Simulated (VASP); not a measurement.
MgO, 4 atoms in the cell. It takes space group P6_3/mmc (No. 194, hexagonal). The conventional cell has a = 3.389 Å, b = 3.389 Å, c = 4.239 Å, α = 90.00°, β = 90.00°, γ = 120.00°. Mg (site symmetry -6m2) has 5 O at 1.96 to 2.12 Å within 2.6 Å. Within 2.6 Å of O (site symmetry -6m2) lie 5 Mg at 1.96 to 2.12 Å. 

- Program: VASP 6.6.1
- Task: single point
- Functional: PBE
- Potentials or basis: VASP PAW PBE potentials, release 64 (Mg, O)
- Cutoff: 600 eV
- k mesh: 9 × 9 × 6
- Occupations: gaussian, width 0.05 eV
- Spin: no spin polarisation
- Dipole correction: no
- Further INCAR settings: ALGO = Normal; EDIFF = 1e-06; NBANDS = 16

Potentials or basis: VASP PAW PBE potentials, release 64 (Mg, O).

Run with:

```console
$ cat potpaw_PBE.64/Mg/POTCAR potpaw_PBE.64/O/POTCAR > POTCAR
$ mpirun -np 1 vasp_std > vasp.out
```

Hardware: 1 thread of Intel Xeon 8259CL (shared host).

**Question.** Estimate the wall time of this run.

**Answer.** Wall time 26 s on 1 thread of Intel Xeon 8259CL (shared host), peak memory 0.19 GiB. Counts: scf iterations 12, k points 48.
